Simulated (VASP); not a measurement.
# Si5P3 (Cmmm) in VASP: further runs

Si5P3 is run at these levels: PBE; tasks: single point.

Program: VASP 6.6.1. These are calculated values, not measurements. Logs are shortened: lines on timing, memory, paths and dates and some standing lists are left out, and cuts for length are marked.

## 1. The cell of the first run

The structure is orthorhombic, space group Cmmm (No. 65). Conventional cell: a = 6.223 Å, b = 8.625 Å, c = 4.379 Å, α = 90.00°, β = 90.00°, γ = 90.00°. Si (site symmetry mmm) has 8 Si at 2.66 to 2.72 Å and 6 P at 2.82 to 3.11 Å within 3.5 Å. Within 3.5 Å of Si (site symmetry 2/m) lie 8 Si at 2.66 to 3.11 Å and 6 P at 2.66 to 2.71 Å. Within 3.3 Å of Si (site symmetry 2mm) lie 6 P at 2.40 to 2.95 Å and 8 Si at 2.72 to 3.23 Å. Within 3.5 Å of P (site symmetry mmm) lie 10 Si at 2.65 to 3.11 Å and 4 P at 3.36 Å. P (site symmetry m2m) has 10 Si at 2.40 to 2.95 Å and 4 P at 3.21 to 3.36 Å within 3.4 Å.

The cell was generated, and may not be a known phase.

## 2. Single point, PBE

INCAR reads:

```
SYSTEM = Si5P3
PREC = Accurate
ENCUT = 500
EDIFF = 1E-6
ISMEAR = 0
SIGMA = 0.2
LREAL = .False.
LASPH = .True.
NELM = 120
ALGO = Normal
ISIF = 2
LWAVE = .False.
LCHARG = .False.
GGA = PE
NBANDS = 28
GGA_COMPAT = .False.
```

KPOINTS reads:

```
regular mesh
0
Gamma
  3 3 4
  0 0 0
```

POSCAR reads:

```
Si5P3
1.0
    3.1116400041     -4.3125934008      0.0000000000
    3.1116400041      4.3125934008      0.0000000000
    0.0000000000      0.0000000000      4.3792734446
Si P
5 3
Direct
    0.0000000000      0.0000000000      0.0000000000
    0.0000000000      0.5000000000      0.0000000000
    0.5000000000      0.0000000000      0.0000000000
    0.2593186799      0.2593186799      0.5000000000
    0.7406813201      0.7406813201      0.5000000000
    0.5000000000      0.5000000000      0.0000000000
    0.7947584712      0.2052415288      0.5000000000
    0.2052415288      0.7947584712      0.5000000000
```

Potentials or basis: VASP PAW PBE potentials, release 64 (Si, P).

Launch:

```console
$ cat potpaw_PBE.64/Si/POTCAR potpaw_PBE.64/P/POTCAR > POTCAR
$ mpirun -np 1 vasp_std > vasp.out
```

OUTCAR:

```text
SYSTEM = Si5P3
   PREC = Accurate
   ENCUT = 500
   EDIFF = 1E-6
   ISMEAR = 0
   LREAL = .False.
   LASPH = .True.
   NELM = 120
   ISIF = 2
   GGA = PE

 ion  position               nearest neighbor table
   1  0.000  0.000  0.000-   2 2.66   3 2.66   2 2.66   3 2.66   4 2.72   5 2.72   4 2.72   5 2.72
                             7 2.82   8 2.82   7 2.82   8 2.82
   2  0.000  0.500  0.000-   1 2.66   6 2.66   1 2.66   6 2.66   7 2.71   8 2.71   7 2.71   8 2.71
                             5 3.07   4 3.07   4 3.07   5 3.07   3 3.11   3 3.11
   3  0.500  0.000  0.000-   1 2.66   6 2.66   6 2.66   1 2.66   7 2.71   8 2.71   7 2.71   8 2.71
                             5 3.07   4 3.07   4 3.07   5 3.07   2 3.11   2 3.11
   4  0.259  0.259  0.500-   7 2.40   8 2.40   6 2.65   6 2.65   1 2.72   1 2.72   7 2.95   8 2.95
                             5 3.00   2 3.07   2 3.07   3 3.07   3 3.07
   5  0.741  0.741  0.500-   7 2.40   8 2.40   6 2.65   6 2.65   1 2.72   1 2.72   7 2.95   8 2.95
                             4 3.00   3 3.07   3 3.07   2 3.07   2 3.07
   6  0.500  0.500  0.000-   4 2.65   5 2.65   4 2.65   5 2.65   2 2.66   3 2.66   3 2.66   2 2.66

   7  0.795  0.205  0.500-   4 2.40   5 2.40   2 2.71   3 2.71   2 2.71   3 2.71   1 2.82   1 2.82
                             5 2.95   4 2.95
   8  0.205  0.795  0.500-   4 2.40   5 2.40   2 2.71   3 2.71   2 2.71   3 2.71   1 2.82   1 2.82
                             5 2.95   4 2.95

  LATTYP: Found a base centered orthorhombic cell.
 ALAT       =     6.2232800082
 B/A-ratio  =     1.3859551218
 C/A-ratio  =     0.7036921750

  Lattice vectors:

 A1 = (   3.1116400041,  -4.3125934008,   0.0000000000)
 A2 = (   3.1116400041,   4.3125934008,   0.0000000000)
 A3 = (   0.0000000000,   0.0000000000,   4.3792734446)

Analysis of symmetry for initial positions (statically):
=====================================================================
 Subroutine PRICEL returns:
 Original cell was already a primitive cell.

 Routine SETGRP: Setting up the symmetry group for a
 base centered orthorhombic supercell.

 Subroutine GETGRP returns: Found  8 space group operations
 (whereof  8 operations were pure point group operations)
 out of a pool of  8 trial point group operations.

The static configuration has the point symmetry D_2h.

Analysis of symmetry for dynamics (positions and initial velocities):
=====================================================================
 Subroutine PRICEL returns:
 Original cell was already a primitive cell.

 Routine SETGRP: Setting up the symmetry group for a
 base centered orthorhombic supercell.

 Subroutine GETGRP returns: Found  8 space group operations
 (whereof  8 operations were pure point group operations)
 out of a pool of  8 trial point group operations.

The dynamic configuration has the point symmetry D_2h.

 Subroutine INISYM returns: Found  8 space group operations
 (whereof  8 operations are pure point group operations),
 and found     1 'primitive' translations

----------------------------------------------------------------------------------------

                                     Primitive cell

  volume of cell :     117.5330

  direct lattice vectors                    reciprocal lattice vectors
     3.111640004 -4.312593401  0.000000000     0.160686969 -0.115939518  0.000000000
     3.111640004  4.312593401  0.000000000     0.160686969  0.115939518  0.000000000
     0.000000000  0.000000000  4.379273445     0.000000000  0.000000000  0.228348381

  length of vectors
     5.317966280  5.317966280  4.379273445     0.198147101  0.198147101  0.228348381

  position of ions in fractional coordinates (direct lattice)
     0.000000000  0.000000000  0.000000000
     0.000000000  0.500000000  0.000000000
     0.500000000  0.000000000  0.000000000
     0.259318680  0.259318680  0.500000000
     0.740681320  0.740681320  0.500000000
     0.500000000  0.500000000  0.000000000
     0.794758471  0.205241529  0.500000000
     0.205241529  0.794758471  0.500000000

  ion indices of the primitive-cell ions
   primitive index   ion index
                 1           1
                 2           2
                 3           3
                 4           4
                 5           5
                 6           6
                 7           7
                 8           8

----------------------------------------------------------------------------------------

 KPOINTS: regular mesh

Automatic generation of k-mesh.
 Grid dimensions read from file:
 generate k-points for:    3    3    4

 Generating k-lattice:

  Cartesian coordinates                     Fractional coordinates (reciprocal lattice)
     0.053562323 -0.038646506  0.000000000     0.333333333  0.000000000  0.000000000
     0.053562323  0.038646506  0.000000000     0.000000000  0.333333333  0.000000000
     0.000000000  0.000000000  0.057087095     0.000000000  0.000000000  0.250000000

  Length of vectors
     0.066049034  0.066049034  0.057087095

  Shift w.r.t. Gamma in fractional coordinates (k-lattice)
     0.000000000  0.000000000  0.000000000

 Subroutine IBZKPT returns following result:
 ===========================================

 Found     12 irreducible k-points:

 Following reciprocal coordinates:
            Coordinates               Weight
  0.000000  0.000000  0.000000      1.000000
  0.333333  0.000000  0.000000      4.000000
  0.333333  0.333333  0.000000      2.000000
 -0.333333  0.333333  0.000000      2.000000
  0.000000  0.000000  0.250000      2.000000
  0.333333  0.000000  0.250000      8.000000
  0.333333  0.333333  0.250000      4.000000
 -0.333333  0.333333  0.250000      4.000000
  0.000000  0.000000  0.500000      1.000000
  0.333333  0.000000  0.500000      4.000000
  0.333333  0.333333  0.500000      2.000000
 -0.333333  0.333333  0.500000      2.000000
   k-points           NKPTS =     12   k-points in BZ     NKDIM =     12   number of bands    NBANDS=     28
   number of dos      NEDOS =    301   number of ions     NIONS =      8
   total plane-waves  NPLWV =  51200
   dimension x,y,z NGX =    40 NGY =   40 NGZ =   32
   dimension x,y,z NGXF=    80 NGYF=   80 NGZF=   64
   ions per type =               5   3
   NGX,Y,Z   is equivalent  to a cutoff of  12.50, 12.50, 12.15 a.u.
   NGXF,Y,Z  is equivalent  to a cutoff of  25.01, 25.01, 24.30 a.u.
 SYSTEM =  Si5P3
   PREC   = accura    normal or accurate (medium, high low for compatibility)
   ISTART =      0    job   : 0-new  1-cont  2-samecut
   ICHARG =      2    charge: 1-file 2-atom 10-const
   ISPIN  =      1    spin polarized calculation?
   LNONCOLLINEAR =      F non collinear calculations
   LSORBIT =      F    spin-orbit coupling
   LASPH  =      T    aspherical Exc in radial PAW
   ENCUT  =  500.0 eV  36.75 Ry    6.06 a.u.   9.70  9.70  7.98*2*pi/ulx,y,z
   NELM   =    120;   NELMIN=  2; NELMDL= -5     # of ELM steps
   EDIFF  = 0.1E-05   stopping-criterion for ELM
   LREAL  =      F    real-space projection
   EDIFFG = 0.1E-04   stopping-criterion for IOM
   NSW    =      0    number of steps for IOM
   IBRION =     -1    ionic relax: 0-MD 1-quasi-New 2-CG
   NFREE  =      0    steps in history (QN), initial steepest desc. (CG)
   ISIF   =      2    stress and relaxation
   ISYM   =      2    0-nonsym 1-usesym 2-fastsym
   POTIM  = 0.5000    time-step for ionic-motion
   TEBEG  =    0.0;   TEEND  =   0.0 temperature during run
   PSTRESS=    0.0 pullay stress
   NELECT =      35.0000    total number of electrons
   NUPDOWN=      -1.0000    fix difference up-down
   EMIN   =  10.00;   EMAX   =-10.00  energy-range for DOS
   EFERMI =   0.00;   METHOD = LEGACY
   ISMEAR =     0;   SIGMA  =   0.20  broadening in eV -4-tet -1-fermi 0-gaus
   EFERMI_NEDOS =   21; number of points for ismear=-14 and -15
   IALGO  =     38    algorithm
   IMIX   =      4    mixing-type and parameters
     AMIX     =   0.40;   BMIX     =  1.00
     AMIX_MAG =   1.60;   BMIX_MAG =  1.00
  volume/ion in A,a.u.               =      14.69        99.14
  Fermi-wavevector in a.u.,A,eV,Ry     =   1.093228  2.065902 16.260978  1.195148
  Thomas-Fermi vector in A             =   2.229510
   LORBIT       =      0    0 simple, 1 ext, 2 COOP (PROOUT), +10 PAW based schemes
   GGA     = PE    functional components
   LHFCALC =     F    Hartree Fock is set to
   AEXX    =    0.0000 exact exchange contribution
   IVDW    =     0    specifies the selected vdW correction
   LEPSILON=     F    determine dielectric tensor
   LRPA    =     F    only Hartree local field effects (RPA)
 non-spin polarized calculation
 Gauss-broadening in eV      SIGMA  =   0.20
  energy-cutoff  :      500.00
  volume of cell :      117.53
 maximum number of plane-waves:      3002
   NGX = 19   NGY = 19   NGZ = 15

 number of electron      35.0000000 magnetization

 Free energy of the ion-electron system (eV)
  ---------------------------------------------------
  ext. energy  EPLUGINS =         0.00000000
  ---------------------------------------------------
  free energy    TOTEN  =       -39.20305574 eV

  energy without entropy =      -39.14648233  energy(sigma->0) =      -39.17476904

 E-fermi :   9.8485     XC(G=0): -11.2114

 val. band max:        9.7744756963   @ k =   0.3333   0.0000   0.0000
 cond. band min:       9.9059317379   @ k =  -0.3333   0.3333   0.0000
 fundamental gap:      0.1314560416
 Fermi energy:         9.8484889860

 k-point     1 :       0.0000    0.0000    0.0000
  band No.  band energies     occupation
      1      -5.4297      2.00000
      2      -1.2044      2.00000
      3      -1.0990      2.00000
      4       0.7978      2.00000
      5       1.0194      2.00000
      6       1.9256      2.00000
[... 20 lines left out ...]
     27      15.2065      0.00000
     28      15.3512      0.00000

 k-point     2 :       0.3333    0.0000    0.0000
  band No.  band energies     occupation
      1      -4.8448      2.00000
      2      -3.0630      2.00000
      3      -1.2680      2.00000
      4       0.8213      2.00000
      5       1.4917      2.00000
      6       2.8236      2.00000
[... 20 lines left out ...]
     27      14.3711      0.00000
     28      14.7034      0.00000

 k-point     3 :       0.3333    0.3333    0.0000
  band No.  band energies     occupation
      1      -3.9791      2.00000
      2      -3.1855      2.00000
      3      -3.1326      2.00000
      4       1.0084      2.00000
      5       2.4162      2.00000
      6       3.0172      2.00000
[... 20 lines left out ...]
     27      14.2430      0.00000
     28      14.7023      0.00000

 k-point     4 :      -0.3333    0.3333    0.0000
  band No.  band energies     occupation
      1      -4.6185      2.00000
      2      -2.4984      2.00000
      3      -2.1025      2.00000
      4      -0.7732      2.00000
      5       2.0896      2.00000
      6       3.1968      2.00000
[... 206 lines left out ...]
     27      15.3596      0.00000
     28      15.4552      0.00000

 k-point    11 :       0.3333    0.3333    0.5000
  band No.  band energies     occupation
      1      -2.8575      2.00000
      2      -2.1706      2.00000
      3      -2.0914      2.00000
      4      -0.9686      2.00000
      5      -0.3777      2.00000
      6      -0.3676      2.00000
[... 20 lines left out ...]
     27      13.7526      0.00000
     28      14.4230      0.00000

 k-point    12 :      -0.3333    0.3333    0.5000
  band No.  band energies     occupation
      1      -3.2531      2.00000
      2      -2.6099      2.00000
      3      -1.5524      2.00000
      4      -0.2199      2.00000
      5       0.6890      2.00000
      6       0.7742      2.00000
[... 20 lines left out ...]
     27      13.3669      0.00000
     28      13.8300      0.00000

------------------------ aborting loop because EDIFF is reached ----------------------------------------

  FORCE on cell =-STRESS in cart. coord.  units (eV):
  Direction    XX          YY          ZZ          XY          YZ          ZX
  --------------------------------------------------------------------------------------
  -------------------------------------------------------------------------------------
  Total        0.0054366      0.0370361      0.1092561      0.0000000      0.0000000      0.0000000
  in kB        0.0741099      0.5048662      1.4893486      0.0000000      0.0000000      0.0000000
  external PRESSURE =       0.6894416 kB  Pullay stress =       0.0000000 kB

 VOLUME and BASIS-vectors are now :
 -----------------------------------------------------------------------------
  energy-cutoff  :      500.00
  volume of cell :      117.53
      direct lattice vectors                 reciprocal lattice vectors
     3.111640004 -4.312593401  0.000000000     0.160686969 -0.115939518  0.000000000
     3.111640004  4.312593401  0.000000000     0.160686969  0.115939518  0.000000000
     0.000000000  0.000000000  4.379273445     0.000000000  0.000000000  0.228348381

 POSITION                                       TOTAL-FORCE (eV/Angst)
 -----------------------------------------------------------------------------------
      0.00000      0.00000      0.00000         0.000000      0.000000     -0.000000
      1.55582      2.15630      0.00000         0.000000     -0.000000     -0.000000
      1.55582     -2.15630      0.00000         0.000000     -0.000000     -0.000000
      1.61381      0.00000      2.18964        -0.024715      0.000000      0.000000
      4.60947      0.00000      2.18964         0.024715      0.000000     -0.000000
      3.11164      0.00000      0.00000         0.000000      0.000000     -0.000000
      3.11164     -2.54235      2.18964         0.000000     -0.015394     -0.000000
      3.11164      2.54235      2.18964         0.000000      0.015394      0.000000
 -----------------------------------------------------------------------------------
    total drift:                                0.000000      0.000000      0.000000

  FREE ENERGIE OF THE ION-ELECTRON SYSTEM (eV)
  ---------------------------------------------------
  free  energy   TOTEN  =       -39.2030557373 eV

  energy  without entropy=      -39.1464823346  energy(sigma->0) =      -39.17476904
```

Run time: 66 s. Hardware: 1 thread of Intel Xeon 8481C, shared host; peak memory 0.21 GiB.

Results:

```
Free energy            : -39.2031 eV
Pressure               : 0.1 GPa
Largest force          : 0.025 eV/Å
Band gap on the k mesh : zero (an odd number of electrons rules out a gap without spin polarisation)
```

Forces in eV/Å, atoms in the order of the input:
```
Si   0.000  0.000  0.000
Si   0.000  0.000  0.000
Si   0.000  0.000  0.000
Si  -0.025  0.000  0.000
Si   0.025  0.000  0.000
P    0.000  0.000  0.000
P    0.000 -0.015  0.000
P    0.000  0.015  0.000
```

Levels at points of the mesh, in eV from the Fermi level:
```csv
k point,band 14,band 15,band 16,band 17,band 18,band 19,band 20,band 21
"(0.00, 0.00, 0.00)",-2.74,-2.27,-1.57,-1.31,-1.01,-0.91,-0.86,-0.51
"(0.00, 0.00, 0.50)",-4.84,-0.36,0.14,0.88,1.35,2.00,2.45,3.31
```

Caveat: the k points lie up to 0.41 Å⁻¹ apart, too coarse for converged energies and pressures of a metal; an odd number of electrons without spin polarisation forces a metal; a magnetic or distorted state may lie lower.

## 3. Single point, PBE

This run uses another cell than the first one, of 14.63 Å³/atom.

INCAR reads:

```
SYSTEM = Si5P3
PREC = Accurate
ENCUT = 500
EDIFF = 1E-6
ISMEAR = 0
SIGMA = 0.2
LREAL = .FALSE.
LASPH = .TRUE.
NELM = 120
ALGO = Normal
ISIF = 2
LWAVE = .FALSE.
LCHARG = .FALSE.
GGA = PE
NBANDS = 28
GGA_COMPAT = .FALSE.
```

KPOINTS reads:

```
Automatic mesh
0
G
  3 3 4
  0 0 0
```

POSCAR reads:

```
Si5P3
1.0
    3.5691914481     -3.7749867303      0.0000000000
    3.5691914481      3.7749867303      0.0000000000
    0.0000000000      0.0000000000      4.3420546225
Si P
5 3
Direct
    0.5000000000      0.5000000000      0.0000000000
    0.0000000000      0.5000000000      0.0000000000
    0.5000000000      0.0000000000      0.0000000000
    0.1804327155      0.1804327155      0.5000000000
    0.8195672845      0.8195672845      0.5000000000
    0.0000000000      0.0000000000      0.0000000000
    0.6924322860      0.3075677140      0.5000000000
    0.3075677140      0.6924322860      0.5000000000
```

Potentials or basis: VASP PAW PBE potentials, release 64 (Si, P).

Launch:

```console
$ cat potpaw_PBE.64/Si/POTCAR potpaw_PBE.64/P/POTCAR > POTCAR
$ mpirun -np 1 vasp_std > vasp.out
```

Run time: 61 s. Hardware: 1 thread of Intel Xeon (Emerald Rapids), shared host; peak memory 0.21 GiB.

It converged, with:

| Property | Result |
| --- | --- |
| Free energy | -38.9322 eV |
| Pressure | -0.1 GPa |
| Largest force | 0.073 eV/Å |
| Band gap on the k mesh | zero (an odd number of electrons rules out a gap without spin polarisation) |

Forces on the atoms (eV/Å):
```
Si   0.000  0.000  0.000
Si   0.000  0.000  0.000
Si   0.000  0.000  0.000
Si  -0.073  0.000  0.000
Si   0.073  0.000  0.000
P    0.000  0.000  0.000
P    0.000  0.019  0.000
P    0.000 -0.019  0.000
```

Stress tensor (GPa, compression positive):
```
-0.17  0.00  0.00
 0.00  0.03  0.00
 0.00  0.00 -0.26
```

Levels at points of the mesh, in eV from the Fermi level:
```csv
k point,band 15,band 16,band 17,band 18,band 19,band 20,band 21,band 22
"(0.00, 0.00, 0.00)",-2.79,-2.04,-2.00,-1.20,-1.09,0.15,1.04,2.07
"(0.00, 0.00, 0.50)",-2.80,-2.71,-1.87,-0.67,1.24,1.27,3.55,4.24
```

Caveat: the k points lie up to 0.40 Å⁻¹ apart, too coarse for converged energies and pressures of a metal; an odd number of electrons without spin polarisation forces a metal; a magnetic or distorted state may lie lower.

The gap in the log of VASP goes by the Fermi energy; the results here count the filled bands.